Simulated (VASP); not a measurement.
# HoO3 (P4/mmm) in VASP: further runs

The runs below take HoO3 through single point, with PBE.

All numbers are computed with VASP 6.6.1; they aren't measurements. Logs are shortened: lines on timing, memory, paths and dates and some standing lists are left out, and cuts for length are marked.

## (1) The cell of the first run

The structure is tetragonal, space group P4/mmm (No. 123). The conventional cell has a = 3.400 Å, b = 3.400 Å, c = 4.360 Å, α = 90.00°, β = 90.00°, γ = 90.00°. Within 2.9 Å of Ho (site symmetry 4/mmm) lie 10 O at 2.18 to 2.52 Å. O (site symmetry 4mm) has 1 O at 1.48 Å within 2.0 Å. O (site symmetry 4/mmm) has 2 Ho at 2.18 Å and 8 O at 2.80 Å within 2.9 Å.

The cell was generated, and may not be a known phase.

## (2) Single point, PBE

File INCAR:

```
  ALGO = Normal
  EDIFF = 1E-6
  ENCUT = 600
  GGA = PE
  GGA_COMPAT = F
  ISIF = 2
  ISMEAR = 0
  LASPH = T
  LCHARG = F
  LMAXMIX = 6
  LREAL = F
  LWAVE = F
  NBANDS = 22
  NELM = 200
  PREC = Accurate
  SIGMA = 0.1
```

File KPOINTS:

```
k-points
0
Gamma
  6 6 2
```

File POSCAR:

```
HoO3
1.0
    3.3997321636      0.0000000000      0.0000000000
    0.0000000000      3.3997321636      0.0000000000
    0.0000000000      0.0000000000      4.3600524677
Ho O
1 3
Direct
    0.0000000000      0.0000000000      0.0000000000
    0.5000000000      0.5000000000      0.8298326115
    0.0000000000      0.0000000000      0.5000000000
    0.5000000000      0.5000000000      0.1701673885
```

Potentials or basis: VASP PAW PBE potentials, release 64 (Ho_3, O), 4f in core.

Run with:

```
> cat potpaw_PBE.64/Ho_3/POTCAR potpaw_PBE.64/O/POTCAR > POTCAR
> mpirun -np 1 vasp_std > vasp.out
```

OUTCAR:

```text
EDIFF = 1E-6
   ENCUT = 600
   GGA = PE
   ISIF = 2
   ISMEAR = 0
   LASPH = T
   LREAL = F
   NELM = 200
   PREC = Accurate

 ion  position               nearest neighbor table
   1  0.000  0.000  0.000-   3 2.18   3 2.18   4 2.52   2 2.52   2 2.52   4 2.52   2 2.52   4 2.52
                             2 2.52   4 2.52
   2  0.500  0.500  0.830-   4 1.48   1 2.52   1 2.52   1 2.52   1 2.52
   3  0.000  0.000  0.500-   1 2.18   1 2.18
   4  0.500  0.500  0.170-   2 1.48   1 2.52   1 2.52   1 2.52   1 2.52

  LATTYP: Found a simple tetragonal cell.
 ALAT       =     3.3997321636
 C/A-ratio  =     1.2824693999

  Lattice vectors:

 A1 = (   3.3997321636,   0.0000000000,   0.0000000000)
 A2 = (   0.0000000000,   3.3997321636,   0.0000000000)
 A3 = (   0.0000000000,   0.0000000000,   4.3600524677)

Analysis of symmetry for initial positions (statically):
=====================================================================
 Subroutine PRICEL returns:
 Original cell was already a primitive cell.

 Routine SETGRP: Setting up the symmetry group for a
 simple tetragonal supercell.

 Subroutine GETGRP returns: Found 16 space group operations
 (whereof 16 operations were pure point group operations)
 out of a pool of 16 trial point group operations.

The static configuration has the point symmetry D_4h.

Analysis of symmetry for dynamics (positions and initial velocities):
=====================================================================
 Subroutine PRICEL returns:
 Original cell was already a primitive cell.

 Routine SETGRP: Setting up the symmetry group for a
 simple tetragonal supercell.

 Subroutine GETGRP returns: Found 16 space group operations
 (whereof 16 operations were pure point group operations)
 out of a pool of 16 trial point group operations.

The dynamic configuration has the point symmetry D_4h.

 Subroutine INISYM returns: Found 16 space group operations
 (whereof 16 operations are pure point group operations),
 and found     1 'primitive' translations

----------------------------------------------------------------------------------------

                                     Primitive cell

  volume of cell :      50.3943

  direct lattice vectors                    reciprocal lattice vectors
     3.399732164  0.000000000  0.000000000     0.294140818  0.000000000  0.000000000
     0.000000000  3.399732164  0.000000000     0.000000000  0.294140818  0.000000000
     0.000000000  0.000000000  4.360052468     0.000000000  0.000000000  0.229355038

  length of vectors
     3.399732164  3.399732164  4.360052468     0.294140818  0.294140818  0.229355038

  position of ions in fractional coordinates (direct lattice)
     0.000000000  0.000000000  0.000000000
     0.500000000  0.500000000  0.829832612
     0.000000000  0.000000000  0.500000000
     0.500000000  0.500000000  0.170167388

  ion indices of the primitive-cell ions
   primitive index   ion index
                 1           1
                 2           2
                 3           3
                 4           4

----------------------------------------------------------------------------------------

 KPOINTS: k-points

Automatic generation of k-mesh.
 Grid dimensions read from file:
 generate k-points for:    6    6    2

 Generating k-lattice:

  Cartesian coordinates                     Fractional coordinates (reciprocal lattice)
     0.049023470  0.000000000  0.000000000     0.166666667  0.000000000  0.000000000
     0.000000000  0.049023470  0.000000000     0.000000000  0.166666667  0.000000000
     0.000000000  0.000000000  0.114677519     0.000000000  0.000000000  0.500000000

  Length of vectors
     0.049023470  0.049023470  0.114677519

  Shift w.r.t. Gamma in fractional coordinates (k-lattice)
     0.000000000  0.000000000  0.000000000

 Subroutine IBZKPT returns following result:
 ===========================================

 Found     20 irreducible k-points:

 Following reciprocal coordinates:
            Coordinates               Weight
  0.000000  0.000000  0.000000      1.000000
  0.166667  0.000000  0.000000      4.000000
  0.333333  0.000000  0.000000      4.000000
  0.500000  0.000000  0.000000      2.000000
  0.166667  0.166667  0.000000      4.000000
  0.333333  0.166667  0.000000      8.000000
[... 12 lines left out ...]
  0.500000  0.333333  0.500000      4.000000
  0.500000  0.500000  0.500000      1.000000
   k-points           NKPTS =     20   k-points in BZ     NKDIM =     20   number of bands    NBANDS=     22
   number of dos      NEDOS =    301   number of ions     NIONS =      4
   total plane-waves  NPLWV =  28224
   dimension x,y,z NGX =    28 NGY =   28 NGZ =   36
   dimension x,y,z NGXF=    56 NGYF=   56 NGZF=   72
   ions per type =               1   3
   NGX,Y,Z   is equivalent  to a cutoff of  13.69, 13.69, 13.73 a.u.
   NGXF,Y,Z  is equivalent  to a cutoff of  27.38, 27.38, 27.45 a.u.
 SYSTEM =  unknown system
   PREC   = accura    normal or accurate (medium, high low for compatibility)
   ISTART =      0    job   : 0-new  1-cont  2-samecut
   ICHARG =      2    charge: 1-file 2-atom 10-const
   ISPIN  =      1    spin polarized calculation?
   LNONCOLLINEAR =      F non collinear calculations
   LSORBIT =      F    spin-orbit coupling
   LASPH  =      T    aspherical Exc in radial PAW
   ENCUT  =  600.0 eV  44.10 Ry    6.64 a.u.   6.79  6.79  8.71*2*pi/ulx,y,z
   NELM   =    200;   NELMIN=  2; NELMDL= -5     # of ELM steps
   EDIFF  = 0.1E-05   stopping-criterion for ELM
   LREAL  =      F    real-space projection
   EDIFFG = 0.1E-04   stopping-criterion for IOM
   NSW    =      0    number of steps for IOM
   IBRION =     -1    ionic relax: 0-MD 1-quasi-New 2-CG
   NFREE  =      0    steps in history (QN), initial steepest desc. (CG)
   ISIF   =      2    stress and relaxation
   ISYM   =      2    0-nonsym 1-usesym 2-fastsym
   POTIM  = 0.5000    time-step for ionic-motion
   TEBEG  =    0.0;   TEEND  =   0.0 temperature during run
   PSTRESS=    0.0 pullay stress
   NELECT =      27.0000    total number of electrons
   NUPDOWN=      -1.0000    fix difference up-down
   EMIN   =  10.00;   EMAX   =-10.00  energy-range for DOS
   EFERMI =   0.00;   METHOD = LEGACY
   ISMEAR =     0;   SIGMA  =   0.10  broadening in eV -4-tet -1-fermi 0-gaus
   EFERMI_NEDOS =   21; number of points for ismear=-14 and -15
   IALGO  =     38    algorithm
   IMIX   =      4    mixing-type and parameters
     AMIX     =   0.40;   BMIX     =  1.00
     AMIX_MAG =   1.60;   BMIX_MAG =  1.00
  volume/ion in A,a.u.               =      12.60        85.02
  Fermi-wavevector in a.u.,A,eV,Ry     =   1.329645  2.512665 24.054500  1.767956
  Thomas-Fermi vector in A             =   2.458792
   LORBIT       =      0    0 simple, 1 ext, 2 COOP (PROOUT), +10 PAW based schemes
   GGA     = PE    functional components
   LHFCALC =     F    Hartree Fock is set to
   AEXX    =    0.0000 exact exchange contribution
   IVDW    =     0    specifies the selected vdW correction
   LEPSILON=     F    determine dielectric tensor
   LRPA    =     F    only Hartree local field effects (RPA)
 non-spin polarized calculation
 Gauss-broadening in eV      SIGMA  =   0.10
  energy-cutoff  :      600.00
  volume of cell :       50.39
 maximum number of plane-waves:      1700
 NGX is ok and might be reduce to    28
   NGX = 13   NGY = 13   NGZ = 17

 number of electron      26.9999985 magnetization

 Free energy of the ion-electron system (eV)
  ---------------------------------------------------
  ext. energy  EPLUGINS =         0.00000000
  ---------------------------------------------------
  free energy    TOTEN  =       -25.36766313 eV

  energy without entropy =      -25.35062965  energy(sigma->0) =      -25.35914639

 E-fermi :   2.0371     XC(G=0): -10.6421

 val. band max:        1.9664356843   @ k =   0.5000   0.1667   0.0000
 cond. band min:       2.0533651896   @ k =   0.5000   0.0000   0.0000
 fundamental gap:      0.0869295053
 Fermi energy:         2.0371335912

 k-point     1 :       0.0000    0.0000    0.0000
  band No.  band energies     occupation
      1     -20.9024      2.00000
      2     -20.9024      2.00000
      3     -20.6174      2.00000
      4     -20.3744      2.00000
      5     -13.7980      2.00000
      6     -12.9625      2.00000
[... 14 lines left out ...]
     21      10.9631      0.00000
     22      15.2115      0.00000

 k-point     2 :       0.1667    0.0000    0.0000
  band No.  band energies     occupation
      1     -21.5412      2.00000
      2     -20.8805      2.00000
      3     -20.5916      2.00000
      4     -19.7399      2.00000
      5     -13.7733      2.00000
      6     -12.9973      2.00000
[... 14 lines left out ...]
     21      10.9903      0.00000
     22      15.4693      0.00000

 k-point     3 :       0.3333    0.0000    0.0000
  band No.  band energies     occupation
      1     -22.1635      2.00000
      2     -20.8361      2.00000
      3     -20.5392      2.00000
      4     -19.1199      2.00000
      5     -13.7246      2.00000
      6     -13.0684      2.00000
[... 14 lines left out ...]
     21      11.1030      0.00000
     22      15.4309      0.00000

 k-point     4 :       0.5000    0.0000    0.0000
  band No.  band energies     occupation
      1     -22.3959      2.00000
      2     -20.8137      2.00000
      3     -20.5126      2.00000
      4     -18.8854      2.00000
      5     -13.7007      2.00000
      6     -13.1048      2.00000
[... 14 lines left out ...]
     21      11.4881      0.00000
     22      13.4217      0.00000

 k-point     5 :       0.1667    0.1667    0.0000
  band No.  band energies     occupation
      1     -21.6765      2.00000
      2     -21.0182      2.00000
      3     -20.5684      2.00000
      4     -19.5074      2.00000
      5     -13.7484      2.00000
      6     -13.0149      2.00000
[... 14 lines left out ...]
     21      11.1443      0.00000
     22      15.7443      0.00000

 k-point     6 :       0.3333    0.1667    0.0000
  band No.  band energies     occupation
      1     -22.0439      2.00000
      2     -21.0045      2.00000
      3     -20.5214      2.00000
      4     -19.2367      2.00000
      5     -13.6975      2.00000
      6     -13.0517      2.00000
[... 14 lines left out ...]
     21      11.6221      0.00000
     22      15.6420      0.00000

 k-point     7 :       0.5000    0.1667    0.0000
  band No.  band energies     occupation
      1     -22.2229      2.00000
      2     -20.9551      2.00000
      3     -20.4976      2.00000
      4     -19.1497      2.00000
      5     -13.6715      2.00000
      6     -13.0709      2.00000
[... 224 lines left out ...]
      6     -12.5712      2.00000
[... 14 lines left out ...]
     21      14.3958      0.00000
     22      14.7821      0.00000

 k-point    17 :       0.5000    0.1667    0.5000
  band No.  band energies     occupation
      1     -22.2032      2.00000
      2     -20.9497      2.00000
      3     -20.8174      2.00000
      4     -19.1232      2.00000
      5     -13.3286      2.00000
      6     -12.5815      2.00000
[... 14 lines left out ...]
     21      12.2981      0.00000
     22      14.7088      0.00000

 k-point    18 :       0.3333    0.3333    0.5000
  band No.  band energies     occupation
      1     -21.7892      2.00000
      2     -21.2379      2.00000
      3     -20.8034      2.00000
      4     -19.5329      2.00000
      5     -13.2731      2.00000
      6     -12.5502      2.00000
[... 14 lines left out ...]
     21      14.9742      0.00000
     22      15.8372      0.00000

 k-point    19 :       0.5000    0.3333    0.5000
  band No.  band energies     occupation
      1     -21.7420      2.00000
      2     -21.2190      2.00000
      3     -20.7825      2.00000
      4     -19.7612      2.00000
      5     -13.2429      2.00000
      6     -12.5409      2.00000
[... 14 lines left out ...]
     21      13.6798      0.00000
     22      15.8345      0.00000

 k-point    20 :       0.5000    0.5000    0.5000
  band No.  band energies     occupation
      1     -21.3482      2.00000
      2     -21.3482      2.00000
      3     -20.7649      2.00000
      4     -20.2405      2.00000
      5     -13.1989      2.00000
      6     -12.5201      2.00000
[... 14 lines left out ...]
     21      14.3792      0.00000
     22      14.3792      0.00000

------------------------ aborting loop because EDIFF is reached ----------------------------------------

  FORCE on cell =-STRESS in cart. coord.  units (eV):
  Direction    XX          YY          ZZ          XY          YZ          ZX
  --------------------------------------------------------------------------------------
  -------------------------------------------------------------------------------------
  Total       -0.0451947     -0.0451947      0.7079346      0.0000000     -0.0000000      0.0000000
  in kB       -1.4368685     -1.4368685     22.5072598      0.0000000     -0.0000000      0.0000000
  external PRESSURE =       6.5445076 kB  Pullay stress =       0.0000000 kB

 VOLUME and BASIS-vectors are now :
 -----------------------------------------------------------------------------
  energy-cutoff  :      600.00
  volume of cell :       50.39
      direct lattice vectors                 reciprocal lattice vectors
     3.399732164  0.000000000  0.000000000     0.294140818  0.000000000  0.000000000
     0.000000000  3.399732164  0.000000000     0.000000000  0.294140818  0.000000000
     0.000000000  0.000000000  4.360052468     0.000000000  0.000000000  0.229355038

 POSITION                                       TOTAL-FORCE (eV/Angst)
 -----------------------------------------------------------------------------------
      0.00000      0.00000      0.00000         0.000000      0.000000     -0.000000
      1.69987      1.69987      3.61811         0.000000     -0.000000     -0.256663
      0.00000      0.00000      2.18003         0.000000      0.000000     -0.000000
      1.69987      1.69987      0.74194         0.000000      0.000000      0.256663
 -----------------------------------------------------------------------------------
    total drift:                                0.000000      0.000000      0.000000

  FREE ENERGIE OF THE ION-ELECTRON SYSTEM (eV)
  ---------------------------------------------------
  free  energy   TOTEN  =       -25.3676631266 eV

  energy  without entropy=      -25.3506296500  energy(sigma->0) =      -25.35914639
```

Run time: 18 s. Hardware: 1 thread of Intel Xeon Platinum 8488C (Sapphire Rapids), shared host; peak memory 0.18 GiB.

What came out:

```yaml
Free_energy: -25.3677 eV
Pressure: 0.7 GPa
Largest_force: 0.257 eV/Å
Band_gap_on_the_k_mesh: zero (an odd number of electrons rules out a gap without spin polarisation)
```

Forces in eV/Å, atoms in the order of the input:
```
Ho   0.000  0.000  0.000
O    0.000  0.000 -0.257
O    0.000  0.000  0.000
O    0.000  0.000  0.257
```

Stress tensor (GPa, compression positive):
```
-0.14  0.00  0.00
 0.00 -0.14  0.00
 0.00  0.00  2.25
```

Levels at points of the mesh, in eV from the Fermi level:
```tsv
k point	band 12	band 13	band 14	band 15	band 16	band 17
(0.00, 0.00, 0.00)	-0.36	-0.09	-0.09	0.92	3.47	4.67
(0.50, 0.00, 0.00)	-0.66	-0.10	0.02	4.56	4.64	4.67
(0.50, 0.50, 0.00)	-0.69	-0.69	-0.21	4.67	5.56	6.62
(0.00, 0.00, 0.50)	-2.23	0.32	0.32	1.02	3.19	3.62
(0.50, 0.00, 0.50)	-1.64	-1.20	-0.61	3.57	4.70	6.40
(0.50, 0.50, 0.50)	-2.87	0.29	0.29	3.41	5.59	7.72
```

Caveat: the k points lie up to 0.72 Å⁻¹ apart, too coarse for converged energies and pressures of a metal; spin-orbit coupling is left out, which moves the levels of the heavy elements; the 4f electrons are frozen in the core, so they carry no moment and show no levels; an odd number of electrons without spin polarisation forces a metal; a magnetic or distorted state may lie lower; the run has no spin polarisation.

(Continued in part 2 of 2.)

The gap in the log of VASP goes by the Fermi energy; the results here count the filled bands.